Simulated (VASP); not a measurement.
RbHo, 2 atoms in the cell. The typed cell holds 2 atoms: a = 3.960 Å, b = 3.850 Å, c = 6.495 Å, α = 88.73°, β = 91.13°, γ = 123.44°. 

* Program: VASP 6.6.1
* Task: single point
* Functional: PBE
* Potentials or basis: VASP PAW PBE potentials, release 64 (Ho, Rb_sv)
* Cutoff: 600 eV
* k mesh: 2 × 2 × 1, shifted
* Occupations: fermi-dirac, width 0.15 eV
* Spin: no spin polarisation
* Dipole correction: no
* Further INCAR settings: ALGO = Normal; EDIFF = 1e-06; NBANDS = 22

Potentials or basis: VASP PAW PBE potentials, release 64 (Ho, Rb_sv).

Command:

```console
$ cat potpaw_PBE.64/Ho/POTCAR potpaw_PBE.64/Rb_sv/POTCAR > POTCAR
$ mpirun -np 1 vasp_std > vasp.out
```

Hardware: 1 thread of AMD EPYC 7R43 64-Core Processor (Zen 3), on a shared host.

Estimate the wall time of this run.

Run time: 62 s on 1 thread of AMD EPYC 7R43 64-Core Processor (Zen 3), on a shared host, peak memory 0.18 GiB. Counts: scf iterations 67, k points 2.
